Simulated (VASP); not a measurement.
# Sn3IO7 (a cell with a defect) in VASP: a series of runs

The runs below take Sn3IO7 (a cell with a defect) through single point, with PBEsol.

Everything below comes from runs of VASP 6.6.1. Logs are shortened: lines on timing, memory, paths and dates and some standing lists are left out, and cuts for length are marked.

## 1. The cell of the first run

The cell holds a defect, 11 atoms: a = 4.769 Å, b = 4.769 Å, c = 6.424 Å, α = 90.00°, β = 90.00°, γ = 90.00°.

## 2. Single point, PBEsol, collinear spin

Input file INCAR:

```
SYSTEM = Sn3IO7
PREC = Accurate ; ENCUT = 520
EDIFF = 1E-6 ; ISMEAR = -1
SIGMA = 0.05 ; LREAL = .False.
LASPH = .True. ; NELM = 150
ALGO = Normal ; ISIF = 2
LWAVE = .False. ; LCHARG = .True.
ISPIN = 2 ; MAGMOM = 0 0.375 0.375 0 0 0.375 0.375 0.375 0.375 0.375 0.375
LORBIT = 11 ; GGA = PS
LELF = .True. ; LVHAR = .True.
NBANDS = 60 ; NELECT = 93.0
```

Input file KPOINTS:

```
Automatic mesh
0
Gamma
  2 2 2
  0.5 0.5 0.5
```

Input file POSCAR:

```
Sn3IO7
1.0
    4.7690460000      0.0000000000      0.0000000000
    0.0000000000      4.7690460000      0.0000000000
    0.0000000000      0.0000000000      6.4242020000
Sn O I
3 7 1
Direct
    0.0009400000      0.9965950000      0.9971390000
    0.4964190000      0.5025670000      0.2524140000
    0.4992390000      0.5018700000      0.7554010000
    0.3037500000      0.3083210000      0.9988080000
    0.6954840000      0.6952870000      0.9994020000
    0.7020800000      0.6970740000      0.4978690000
    0.1906650000      0.8058280000      0.2471240000
    0.1953920000      0.8097670000      0.7544240000
    0.8074510000      0.1912720000      0.2529500000
    0.8095860000      0.1969270000      0.7530010000
    0.3077170000      0.3072300000      0.4990730000
```

Potentials or basis: VASP PAW PBE potentials, release 64 (Sn_d, O, I).

Run with:

```sh
cat potpaw_PBE.64/Sn_d/POTCAR potpaw_PBE.64/O/POTCAR potpaw_PBE.64/I/POTCAR > POTCAR
mpirun -np 1 vasp_std > vasp.out
```

OUTCAR:

```text
SYSTEM = Sn3IO7
   PREC = Accurate
   ENCUT = 520
   EDIFF = 1E-6
   ISMEAR = -1
   LREAL = .False.
   LASPH = .True.
   NELM = 150
   ISIF = 2
   ISPIN = 2
   LORBIT = 11
   GGA = PS
   NELECT = 93.0

 ion  position               nearest neighbor table
   1  0.001  0.997  0.997-   8 2.02   5 2.05  10 2.05   7 2.06   4 2.07   9 2.10   3 3.69   3 3.70
                             2 3.72   3 3.72   3 3.73   2 3.75   2 3.75
   2  0.496  0.503  0.252-  11 2.05   7 2.05   6 2.08   4 2.09   5 2.09   9 2.10   3 3.19   3 3.23
                             1 3.72   1 3.75   1 3.75
   3  0.499  0.502  0.755-   4 2.04   5 2.05   8 2.06  10 2.08  11 2.10   6 2.13   2 3.19   2 3.23
                             1 3.69   1 3.70   1 3.72   1 3.73
   4  0.304  0.308  0.999-   3 2.04   1 2.07   2 2.09
   5  0.695  0.695  0.999-   3 2.05   1 2.05   2 2.09
   6  0.702  0.697  0.498-   2 2.08   3 2.13  11 2.64
   7  0.191  0.806  0.247-   2 2.05   1 2.06
   8  0.195  0.810  0.754-   1 2.02   3 2.06
   9  0.807  0.191  0.253-   2 2.10   1 2.10
  10  0.810  0.197  0.753-   1 2.05   3 2.08
  11  0.308  0.307  0.499-   2 2.05   3 2.10   6 2.64

  LATTYP: Found a simple tetragonal cell.
 ALAT       =     4.7690460000
 C/A-ratio  =     1.3470622846

  Lattice vectors:

 A1 = (   4.7690460000,   0.0000000000,   0.0000000000)
 A2 = (   0.0000000000,   4.7690460000,   0.0000000000)
 A3 = (   0.0000000000,   0.0000000000,   6.4242020000)

Analysis of symmetry for initial positions (statically):
=====================================================================
 Subroutine PRICEL returns:
 Original cell was already a primitive cell.

 Routine SETGRP: Setting up the symmetry group for a
 simple tetragonal supercell.

 Subroutine GETGRP returns: Found  1 space group operations
 (whereof  1 operations were pure point group operations)
 out of a pool of 16 trial point group operations.

The static configuration has the point symmetry C_1 .

Analysis of symmetry for dynamics (positions and initial velocities):
=====================================================================
 Subroutine PRICEL returns:
 Original cell was already a primitive cell.

 Routine SETGRP: Setting up the symmetry group for a
 simple tetragonal supercell.

 Subroutine GETGRP returns: Found  1 space group operations
 (whereof  1 operations were pure point group operations)
 out of a pool of 16 trial point group operations.

The dynamic configuration has the point symmetry C_1 .

Analysis of structural, dynamic, and magnetic symmetry:
[... 158 lines left out ...]
 cond. band min:       6.3131096529   @ k =   0.2500   0.2500   0.2500
 fundamental gap:      0.1893663021
 Fermi energy:         6.2228702527

 spin component 1

 k-point     1 :       0.2500    0.2500    0.2500
  band No.  band energies     occupation
      1     -16.9336      1.00000
      2     -16.2939      1.00000
      3     -16.0143      1.00000
      4     -15.6725      1.00000
      5     -15.6586      1.00000
      6     -15.5759      1.00000
[... 233 lines left out ...]
     57      15.4798      0.00000
     58      15.9901      0.00000
 Fermi energy:         6.2228702527

 spin component 2

 k-point     1 :       0.2500    0.2500    0.2500
  band No.  band energies     occupation
      1     -16.9001      1.00000
      2     -16.2741      1.00000
      3     -15.9922      1.00000
      4     -15.6671      1.00000
      5     -15.6539      1.00000
      6     -15.5715      1.00000
[... 233 lines left out ...]
     57      15.5471      0.00000
     58      16.0534      0.00000
 [bands above 58 left out]

------------------------ aborting loop because EDIFF is reached ----------------------------------------

  FORCE on cell =-STRESS in cart. coord.  units (eV):
  Direction    XX          YY          ZZ          XY          YZ          ZX
  --------------------------------------------------------------------------------------
  -------------------------------------------------------------------------------------
  Total       43.0066160     44.5874741     78.8852405     20.4112180     -2.3460017     -2.1228077
  in kB      471.5889744    488.9238701    865.0159695    223.8191765    -25.7250777    -23.2776437
  external PRESSURE =     608.5096047 kB  Pullay stress =       0.0000000 kB

 VOLUME and BASIS-vectors are now :
 -----------------------------------------------------------------------------
  energy-cutoff  :      520.00
  volume of cell :      146.11
      direct lattice vectors                 reciprocal lattice vectors
     4.769046000  0.000000000  0.000000000     0.209685543  0.000000000  0.000000000
     0.000000000  4.769046000  0.000000000     0.000000000  0.209685543  0.000000000
     0.000000000  0.000000000  6.424202000     0.000000000  0.000000000  0.155661357

 POSITION                                       TOTAL-FORCE (eV/Angst)
 -----------------------------------------------------------------------------------
      0.00448      4.75281      6.40582        -0.272136      0.287884      0.586441
      2.36745      2.39677      1.62156        10.435225     10.339520    -17.022500
      2.38089      2.39344      4.85285         8.610560      8.592663     13.394098
      1.44860      1.47040      6.41654        -0.020680     -0.125208      0.334850
      3.31680      3.31586      6.42036        -0.262692     -0.219243      0.278373
      3.34825      3.32438      3.19841        -0.315832     -0.199934      0.296351
      0.90929      3.84303      1.58757         0.601505     -0.107417     -0.784751
      0.93183      3.86182      4.84657         0.692655     -0.349405      0.471039
      3.85077      0.91218      1.62500        -0.205448      0.608246     -1.131678
      3.86095      0.93915      4.83743        -0.304238      0.559697      0.725918
      1.46752      1.46519      3.20615       -18.958918    -19.386803      2.851859
 -----------------------------------------------------------------------------------
    total drift:                                0.000953      0.000785     -0.000147

  FREE ENERGIE OF THE ION-ELECTRON SYSTEM (eV)
  ---------------------------------------------------
  free  energy   TOTEN  =       -38.3936766993 eV

  energy  without entropy=      -38.3706801918  energy(sigma->0) =      -38.38217845

 total charge

# of ion       s       p       d       tot
------------------------------------------
    1        0.932   1.167  10.411  12.510
    2        1.049   1.508  10.530  13.087
    3        1.032   1.471  10.520  13.023
    4        1.567   3.532   0.000   5.098
    5        1.565   3.525   0.000   5.090
    6        1.589   3.362   0.000   4.951
    7        1.573   3.444   0.000   5.017
    8        1.572   3.455   0.000   5.027
    9        1.575   3.413   0.000   4.988
   10        1.573   3.439   0.000   5.011
   11        1.585   3.223   0.188   4.996
--------------------------------------------------
tot         15.611  31.537  31.648  78.796

 magnetization (x)

# of ion       s       p       d       tot
------------------------------------------
    1       -0.003  -0.002   0.003  -0.002
    2       -0.001  -0.001   0.014   0.012
    3       -0.001  -0.001   0.013   0.011
    4        0.001   0.019   0.000   0.020
    5        0.000   0.015   0.000   0.015
    6        0.004   0.321   0.000   0.325
    7        0.002   0.065   0.000   0.066
    8        0.001   0.058   0.000   0.059
    9        0.002   0.102   0.000   0.105
   10        0.002   0.077   0.000   0.079
   11        0.006   0.168  -0.002   0.172
--------------------------------------------------
tot          0.014   0.820   0.028   0.861
```

OSZICAR:

```text
N       E                     dE             d eps       ncg     rms          rms(c)
DAV:   1     0.138462443754E+04    0.13846E+04   -0.42468E+04  1088   0.226E+03
DAV:   2     0.223244965387E+03   -0.11614E+04   -0.10934E+04  1000   0.691E+02
DAV:   3    -0.301419621103E+02   -0.25339E+03   -0.24544E+03  1060   0.245E+02
DAV:   4    -0.503322832044E+02   -0.20190E+02   -0.19826E+02  1192   0.771E+01
DAV:   5    -0.509350472271E+02   -0.60276E+00   -0.60141E+00  1184   0.139E+01    0.281E+01
DAV:   6    -0.384712489880E+02    0.12464E+02   -0.51675E+01  1556   0.782E+01    0.155E+01
DAV:   7    -0.385905981900E+02   -0.11935E+00   -0.71905E+00  1136   0.130E+01    0.117E+01
DAV:   8    -0.384589991132E+02    0.13160E+00   -0.69228E-01  1208   0.481E+00    0.805E+00
DAV:   9    -0.383789014903E+02    0.80098E-01   -0.28023E-01  1352   0.402E+00    0.305E+00
DAV:  10    -0.383980265937E+02   -0.19125E-01   -0.75625E-02  1296   0.184E+00    0.111E+00
DAV:  11    -0.383933820092E+02    0.46446E-02   -0.35882E-02  1176   0.115E+00    0.610E-01
DAV:  12    -0.383939985699E+02   -0.61656E-03   -0.82906E-03  1112   0.431E-01    0.365E-01
DAV:  13    -0.383937324752E+02    0.26609E-03   -0.13667E-03  1384   0.211E-01    0.135E-01
DAV:  14    -0.383936723083E+02    0.60167E-04   -0.36909E-04  1232   0.118E-01    0.488E-02
DAV:  15    -0.383936793575E+02   -0.70491E-05   -0.91247E-05  1168   0.579E-02    0.234E-02
DAV:  16    -0.383936781279E+02    0.12296E-05   -0.22314E-05  1200   0.246E-02    0.117E-02
DAV:  17    -0.383936770760E+02    0.10519E-05   -0.39860E-06   912   0.125E-02    0.572E-03
DAV:  18    -0.383936766993E+02    0.37671E-06   -0.11054E-06   576   0.655E-03
   1 F= -.38393677E+02 E0= -.38382178E+02  d E =-.229965E-01  mag=     0.9772
```

Wall time 2.7 min (1 thread of Intel Xeon (Emerald Rapids), shared host); peak memory 0.3 GiB.

What came out:

- Free energy: -38.3937 eV
- Largest force: 27.266 eV/Å
- Net moment: 0.98 μB per cell
- Site moments: Sn -0.00, +0.01 (each value once); O +0.02, +0.01, +0.33, +0.07, +0.06, +0.10, +0.08; I +0.17 μB
- Valence electrons inside the program's atomic spheres: Sn 12.51, 13.09, 13.02; O 5.10, 5.09, 4.95, 5.02, 5.03, 4.99, 5.01; I 5.00

Forces on the atoms (eV/Å):
```
Sn   -0.272   0.288   0.586
Sn   10.435  10.340 -17.023
Sn    8.611   8.593  13.394
O    -0.021  -0.125   0.335
O    -0.263  -0.219   0.278
O    -0.316  -0.200   0.296
O     0.602  -0.107  -0.785
O     0.693  -0.349   0.471
O    -0.205   0.608  -1.132
O    -0.304   0.560   0.726
I   -18.959 -19.387   2.852
```

Caveat: the k points lie up to 0.66 Å⁻¹ apart; the cell carries a net charge on a neutralising background, which shifts energy and pressure; the cell is charged against a uniform background, so pressure and absolute levels hang on convention; a moment this small can come from the mesh or the smearing; the PAW data sets were made with another functional, which shifts forces and pressure a little; spin-orbit coupling is left out, which moves the levels of the heavy elements.

## 3. Single point, PBEsol, collinear spin

Input file INCAR:

```
SYSTEM = Sn3IO7
PREC     = Accurate       ! precision mode
ENCUT    = 520            ! plane-wave cutoff, eV
EDIFF    = 1E-6           ! SCF threshold, eV
ISMEAR   = -1             ! smearing method
SIGMA    = 0.05           ! smearing width, eV
LREAL    = .False.        ! projectors in reciprocal space
LASPH    = .True.         ! aspherical terms in the spheres
NELM     = 150            ! most SCF steps
ALGO     = Normal         ! electronic algorithm
ISIF     = 2              ! what is computed and relaxed
LWAVE    = .False.        ! write WAVECAR
LCHARG   = .True.         ! write CHGCAR
ISPIN    = 2              ! spin polarisation
MAGMOM   = 0 0.41 0.41 0 0 0.41 0.41 0.41 0.41 0.41 0.41 ! initial moments
LORBIT   = 11             ! projections on sites
GGA      = PS             ! functional
LELF     = .True.         ! ELF
LVHAR    = .True.       
NELECT   = 93.0         
NBANDS   = 60             ! bands
```

KPOINTS is that of step 2.

POSCAR is that of step 2.

Potentials or basis: VASP PAW PBE potentials, release 64 (Sn_d, O, I).

Run with:

```sh
cat potpaw_PBE.64/Sn_d/POTCAR potpaw_PBE.64/O/POTCAR potpaw_PBE.64/I/POTCAR > POTCAR
mpirun -np 1 vasp_std > vasp.out
```

Wall time 2.6 min (1 thread of Intel Xeon (Emerald Rapids), shared host); peak memory 0.3 GiB.

The run converged. Its results:

```yaml
Free_energy: -38.3937 eV
Largest_force: 27.266 eV/Å
Net_moment: 0.98 μB per cell
Site_moments: Sn -0.00, +0.01 (each value once); O +0.02, +0.01, +0.33, +0.07, +0.06, +0.10, +0.08; I +0.17 μB
Valence_electrons_inside_the_program's_atomic_spheres: Sn 12.51, 13.09, 13.02; O 5.10, 5.09, 4.95, 5.02, 5.03, 4.99, 5.01; I 5.00
```

Forces in eV/Å, atoms in the order of the input:
```
Sn   -0.272   0.288   0.586
Sn   10.435  10.340 -17.023
Sn    8.611   8.593  13.394
O    -0.021  -0.125   0.335
O    -0.263  -0.219   0.278
O    -0.316  -0.200   0.296
O     0.602  -0.107  -0.785
O     0.693  -0.349   0.471
O    -0.205   0.608  -1.132
O    -0.304   0.560   0.726
I   -18.959 -19.387   2.852
```

Levels at points of the mesh, in eV from the Fermi level:
Spin up:
| k point | band 45 | band 46 | band 47 | band 48 | band 49 | band 50 |
| --- | --- | --- | --- | --- | --- | --- |
| (0.25, 0.25, 0.25) | -0.72 | -0.45 | -0.26 | 3.81 | 4.54 | 5.34 |
Spin down:
| k point | band 43 | band 44 | band 45 | band 46 | band 47 | band 48 | band 49 | band 50 |
| --- | --- | --- | --- | --- | --- | --- | --- | --- |
| (0.25, 0.25, 0.25) | -0.93 | -0.76 | -0.56 | -0.10 | 0.09 | 3.89 | 4.61 | 5.41 |

Caveat: the k points lie up to 0.66 Å⁻¹ apart; the cell carries a net charge on a neutralising background, which shifts energy and pressure; the cell is charged against a uniform background, so pressure and absolute levels hang on convention; a moment this small can come from the mesh or the smearing; the PAW data sets were made with another functional, which shifts forces and pressure a little; spin-orbit coupling is left out, which moves the levels of the heavy elements.

## 4. Single point, PBEsol, collinear spin

Input file INCAR:

```
SYSTEM = Sn3IO7
PREC     = Accurate       ! precision mode
ENCUT    = 520            ! plane-wave cutoff, eV
EDIFF    = 1E-6           ! SCF threshold, eV
ISMEAR   = -1             ! smearing method
SIGMA    = 0.05           ! smearing width, eV
LREAL    = .FALSE.        ! projectors in reciprocal space
LASPH    = .TRUE.         ! aspherical terms in the spheres
NELM     = 150            ! most SCF steps
ALGO     = Normal         ! electronic algorithm
ISIF     = 2              ! what is computed and relaxed
LWAVE    = .FALSE.        ! write WAVECAR
LCHARG   = .FALSE.        ! write CHGCAR
ISPIN    = 2              ! spin polarisation
MAGMOM   = 0 0.375 0.375 0 0 0.375 0.375 0.375 0.375 0.375 0.375 ! initial moments
LORBIT   = 11             ! projections on sites
GGA      = PS             ! functional
NBANDS   = 60             ! bands
```

KPOINTS is that of step 3.

POSCAR is that of step 3.

Run with:

```sh
cat potpaw_PBE.64/Sn_d/POTCAR potpaw_PBE.64/O/POTCAR potpaw_PBE.64/I/POTCAR > POTCAR
mpirun -np 1 vasp_std > vasp.out
```

It took 6.4 min on 1 thread of Intel Xeon (Emerald Rapids), shared host; peak memory 0.31 GiB.

It converged, with:

| Quantity | Value |
| --- | --- |
| Free energy | -49.9500 eV |
| Pressure | 32.2 GPa |
| Largest force | 27.267 eV/Å |
| Band gap on the k mesh | 0.09 eV |
| Net moment | 1.02 μB per cell |
| Site moments | Sn -0.01, +0.00 (each value once); O +0.03, +0.34, +0.12, +0.10, +0.08, +0.05 (each value once); I +0.13 μB |
| Valence electrons inside the program's atomic spheres | Sn 12.38, 12.97, 12.91; O 5.04, 5.03, 4.86, 4.93, 4.94, 4.90, 4.92; I 4.78 |

Forces in eV/Å, atoms in the order of the input:
```
Sn   -0.340   0.186   0.529
Sn   10.607  10.528 -18.069
Sn    8.788   8.794  14.379
O    -0.109  -0.193   0.371
O    -0.317  -0.272   0.329
O    -0.526  -0.434   0.264
O     0.345   0.135  -0.049
O     0.526  -0.136  -0.240
O     0.032   0.405  -0.336
O    -0.083   0.417  -0.001
I   -18.922 -19.428   2.824
```

Stress tensor (GPa, compression positive):
```
17.70 18.67 -2.22
18.67 19.63 -2.52
-2.22 -2.52 59.22
```

Levels at points of the mesh, in eV from the valence-band top:
Spin up:
```
           k point  band 44  band 45  band 46  band 47  band 48  band 49
(0.25, 0.25, 0.25)    -0.54    -0.24     0.00     0.09     4.61     5.31
```
Spin down:
```tsv
k point	band 43	band 44	band 45	band 46	band 47	band 48
(0.25, 0.25, 0.25)	-0.45	-0.26	-0.06	0.28	0.46	4.69
```

Caveat: the k points lie up to 0.66 Å⁻¹ apart; a moment this small can come from the mesh or the smearing; the PAW data sets were made with another functional, which shifts forces and pressure a little; spin-orbit coupling is left out, which moves the levels of the heavy elements.
